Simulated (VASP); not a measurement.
A run of VASP 6.6.1 is set up as follows.

INCAR

```
SYSTEM = Cr
ALGO = Normal
EDIFF = 1E-6
ENCUT = 700
GGA = PE
GGA_COMPAT = .FALSE.
ISIF = 2
ISMEAR = 0
ISPIN = 2
LASPH = .TRUE.
LCHARG = .FALSE.
LMAXMIX = 4
LORBIT = 11
LREAL = .FALSE.
LWAVE = .FALSE.
MAGMOM = 3 3
NBANDS = 25
NELM = 200
PREC = Accurate
SIGMA = 0.1
```

The input KPOINTS:

```
k-points
0
G
  9 9 5
  0 0 0
```

File POSCAR:

```
Cr
1.0
    2.7140000000      0.0000000000      0.0000000000
   -1.3570000000      2.3503929459      0.0000000000
    0.0000000000      0.0000000000      4.4100000000
Cr
2
Direct
    0.6666666667      0.3333333333      0.7500000000
    0.3333333333      0.6666666667      0.2500000000
```

Potentials or basis: VASP PAW PBE potentials, release 64 (Cr_sv).

The run is started by

```console
$ cat potpaw_PBE.64/Cr_sv/POTCAR > POTCAR
$ mpirun -np 1 vasp_std > vasp.out
```

What does it give for the pressure?

-26.0 GPa.

What does it give for the site moments?

Cr +0.73 μB.

What does it give for the net moment?

1.72 μB per cell.

Stress tensor (GPa, compression positive):
```
-27.76   0.00   0.00
  0.00 -27.76   0.00
  0.00   0.00 -22.55
```

Caveat: the stress differs along the axes, from -28 to -23 GPa.

Cost: the PBE single point behind this (2 atoms in its input) took 43 s on one MPI rank of Intel Xeon 6975P-C (Granite Rapids). The host was shared, so the time is rough.
